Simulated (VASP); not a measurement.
Write the native input for VASP 6.6.1 that does the following.

```yaml
Task: single point
Functional: PBE
Potentials_or_basis: VASP PAW PBE potentials, release 64 (Zn, O)
Cutoff: 600 eV
k_mesh: 8 × 6 × 6
Occupations: gaussian, width 0.02 eV
Spin: no spin polarisation
Dipole_correction: no
Further_INCAR_settings: ALGO = Normal; EDIFF = 1e-06; NBANDS = 46
```

The structure of ZnO lies in POSCAR:

```
ZnO
1.0
    3.2919766876      0.0000000000      0.0000000000
    0.0000000000      5.2713967538      0.0000000000
    0.0000000000      0.0000000000      5.6810749081
Zn O
4 4
Direct
    0.5000000000      0.0017888488      0.0001146455
    1.0000000000      0.5017888488      0.1665520212
    1.0000000000      0.0017888488      0.5001146455
    0.5000000000      0.5017888488      0.6665520212
    0.5000000000      0.6212111512      0.0004784378
    1.0000000000      0.1212111512      0.1661882289
    1.0000000000      0.6212111512      0.5004784378
    0.5000000000      0.1212111512      0.6661882289
```

The input as run:

INCAR

```
PREC = Accurate
ENCUT = 600
EDIFF = 1E-6
ISMEAR = 0
SIGMA = 0.02
LREAL = F
LASPH = T
NELM = 120
ALGO = Normal
ISIF = 2
LWAVE = F
LCHARG = T
GGA = PE
LELF = T
LVHAR = T
NBANDS = 46
GGA_COMPAT = F
```

KPOINTS

```
Automatic mesh
0
Gamma
  8 6 6
```

Potentials or basis: VASP PAW PBE potentials, release 64 (Zn, O).

Launch:

```bash
$ cat potpaw_PBE.64/Zn/POTCAR potpaw_PBE.64/O/POTCAR > POTCAR
$ mpirun -np 1 vasp_std > vasp.out
```

It gave:

The pressure is 0.7 GPa. The band gap on the k mesh is 0.73 eV.

Caveat: semilocal functionals underestimate gaps, and a narrow one can read as zero.

Wall time 6.8 min on 1 thread of Oxide Virtual Turin-like Processor, with other jobs on the host, peak memory 0.42 GiB.
